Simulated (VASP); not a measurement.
Ti2W3:

```xyz
10
Lattice="2.7122 0.0000 0.0000 -1.3561 2.3488 0.0000 0.0000 0.0000 25.2777" Properties=species:S:1:pos:R:3 pbc="T T T"
Ti    0.0000    1.5659    3.7917
Ti    0.0000    1.5659    8.8472
Ti    1.3561    0.7829   21.4860
Ti    1.3561    0.7829   16.4305
W     0.0000    1.5659   18.9583
W     0.0000    1.5659   24.0138
W     0.0000    1.5659   13.9027
W     1.3561    0.7829    1.2639
W     1.3561    0.7829    6.3194
W     1.3561    0.7829   11.3750
```

- Program: VASP 6.6.1
- Task: relaxation of cell and atoms
- Functional: PBE
- Potentials or basis: VASP PAW PBE potentials, release 64 (Ti_sv, W_sv)
- Cutoff: 550 eV
- k mesh: 6 × 6 × 1
- Occupations: gaussian, width 0.1 eV
- Spin: no spin polarisation

At the start: pressure 8.6 GPa; volume 16.10 Å³/atom.

Problem. Where does the relaxation end?

Solution. Over 11 steps the energy falls by 58.8 meV/atom and the volume is 16.64 Å³/atom (+3.3 %); space group P6_3/mmc (No. 194, to 0.1 Å) before and after.

The path:
```tsv
step	energy change (eV)	largest force (eV/Å)	pressure (GPa)	volume (Å³)
1	0.0000	0.3209	8.61	161.03
2	0.2120	0.2041	-15.09	181.62
3	-0.4629	0.0869	-3.57	170.07
4	-0.5496	0.4968	1.47	165.37
5	-0.5733	0.3049	-0.28	166.89
6	-0.5835	0.0961	0.43	166.17
7	-0.5838	0.0994	0.58	166.03
8	-0.5852	0.0769	-0.72	167.01
9	-0.5860	0.0856	-0.23	166.63
10	-0.5876	0.0463	-0.10	166.50
11	-0.5879	0.0099	0.01	166.38
```

Final structure:
```
Ti W
1.0
     2.81246    0.00000    0.00000
    -1.40623    2.43567    0.00000
     0.00000    0.00000   24.28838
Ti W
4 6
Direct
  0.33333 0.66667 0.15083
  0.33333 0.66667 0.34917
  0.66667 0.33333 0.84917
  0.66667 0.33333 0.65083
  0.33333 0.66667 0.75000
  0.33333 0.66667 0.94963
  0.33333 0.66667 0.55037
  0.66667 0.33333 0.05037
  0.66667 0.33333 0.25000
  0.66667 0.33333 0.44963
```

Caveat: the k points lie up to 0.43 Å⁻¹ apart in the final cell, too coarse for converged energies and pressures of a metal.

Time and hardware: the PBE cell relaxation behind this (10 atoms in its input) took 21 min of wall time on 4 MPI ranks of Intel Xeon Platinum 8488C (Sapphire Rapids). Launch command: `mpirun -np 4 vasp_std > vasp.out`. The host was shared with other jobs, which can slow a run.
